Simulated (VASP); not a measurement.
NdAgO4:

```
Nd Ag O
1.0
     0.00000    3.36861    3.36861
     3.36861    0.00000    3.36861
     3.36861    3.36861    0.00000
Nd Ag O
1 1 4
Direct
  0.75000 0.75000 0.75000
  0.00000 0.00000 0.00000
  0.37480 0.37480 0.87559
  0.87559 0.37480 0.37480
  0.37480 0.37480 0.37480
  0.37480 0.87559 0.37480
```

The cell was built from a structure type or drawn by symmetry, and may not be a known phase.

- Program: VASP 6.6.1
- Task: relaxation of cell and atoms
- Functional: PBE
- Potentials or basis: VASP PAW PBE potentials, release 64 (Nd_3, Ag, O), 4f in core
- Cutoff: 600 eV
- k mesh: 4 × 4 × 4
- Occupations: gaussian, width 0.1 eV
- Spin: no spin polarisation

At the start: pressure -7.5 GPa; volume 12.74 Å³/atom.

**Question.** How do energy, volume and symmetry change on relaxing?

**Answer.** Over 5 steps the energy falls by 23.1 meV/atom and the volume is 11.90 Å³/atom (-6.6 %); space group F-43m (No. 216, to 0.1 Å) before and after.

The path:
| step | energy change (eV) | largest force (eV/Å) | pressure (GPa) | volume (Å³) |
| --- | --- | --- | --- | --- |
| 1 | 0.0000 | 0.2751 | -7.55 | 76.45 |
| 2 | -0.1284 | 0.0349 | 2.48 | 70.00 |
| 3 | -0.1376 | 0.0924 | 0.14 | 71.23 |
| 4 | -0.1376 | 0.0969 | -0.05 | 71.33 |
| 5 | -0.1386 | 0.0261 | -0.12 | 71.39 |

Final structure:
```
Nd Ag O
1.0
     0.00000    3.29261    3.29261
     3.29261    0.00000    3.29261
     3.29261    3.29261    0.00000
Nd Ag O
1 1 4
Direct
  0.75000 0.75000 0.75000
  0.00000 0.00000 0.00000
  0.37607 0.37607 0.87179
  0.87179 0.37607 0.37607
  0.37607 0.37607 0.37607
  0.37607 0.87179 0.37607
```

Caveat: the k points lie up to 0.41 Å⁻¹ apart in the final cell; the run has no spin polarisation.

Timing: the PBE cell relaxation behind this (6 atoms in its input) took 58 s of wall time on one MPI rank of Intel Xeon 6975P-C (Granite Rapids). Launch command: `mpirun -np 1 vasp_std > vasp.out`. The host was shared, so the time is rough.
